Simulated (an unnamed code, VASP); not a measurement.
**GaW: VASP beside the unnamed code**

The input INCAR:

```
SYSTEM = GaW
ALGO = Normal
EDIFF = 1E-6
ENCUT = 520
GGA = PE
ISIF = 2
ISMEAR = 0
LASPH = .True.
LCHARG = .False.
LREAL = .False.
LWAVE = .False.
NBANDS = 35
NELM = 80
PREC = Accurate
SIGMA = 0.2
```

File KPOINTS:

```
k-points
0
Gamma
  8 8 4
  0 0 0
```

Contents of POSCAR:

```
GaW
1.0
    0.0000000000      3.1269427512      0.0000000000
    0.0000000000      0.0000000000      3.1269427512
    6.2538855023      0.0000000000      0.0000000000
Ga W
2 2
Direct
    0.5000000000      0.5000000000      0.2500000000
    0.5000000000      0.5000000000      0.7500000000
    1.0000000000      0.0000000000      0.5000000000
    1.0000000000      0.0000000000      1.0000000000
```

Input for the unnamed code:

```yaml
crystal:
  lattice:
    - [0.0, 3.1269427512, 0.0]
    - [0.0, 0.0, 3.1269427512]
    - [6.2538855023, 0.0, 0.0]
  atoms:
    - { symbol: Ga, position: [0.5, 0.5, 0.25] }
    - { symbol: Ga, position: [0.5, 0.5, 0.75] }
    - { symbol: W, position: [1.0, 0.0, 0.5] }
    - { symbol: W, position: [1.0, 0.0, 1.0] }
basis:
  ecutwfc: 420
kpoints:
  mp_grid: { grid: [8, 8, 4] }
hamiltonian:
  xc: pbe
scf:
  occupations: { method: gaussian, width: 0.2 }
  lower_state_search: "off"
output:
  forces: true
  stress: true
  eigenvalues: true
```

Alike in both runs: task single point; functional PBE; k mesh 8 × 8 × 4; occupations gaussian, width 0.2 eV; no spin polarisation.

```csv
,VASP,unnamed code
version,VASP 6.6.1,unnamed code
potentials or method,"VASP PAW PBE potentials, release 64 (Ga_d, W_sv)","scalar-relativistic, plane waves, PAW"
plane-wave cutoff (eV),520,420
valence electrons in the cell,54,54
```

```csv
,VASP,unnamed code,unnamed code less VASP
gap on the k mesh at the Fermi level (eV),none,none,-
pressure (GPa),0.2,-0.3,-0.42
```

A gap of «none» marks a metal or a gap that the smearing closes.

Spin-orbit coupling is off throughout.

How long it took:

- unnamed code: 1.9 s of wall time on 1 thread of an AMD EPYC 9R45 (Zen 5), started by `dft run input.yaml --threads 1 --pin off --max-ram 2560MiB --backend cpu --events-out ev --progress --plain --runs-dir out`.

Each run was timed once on a host shared with other jobs, which can slow it. A time includes anything else that the run computed. The unnamed code was a development build.
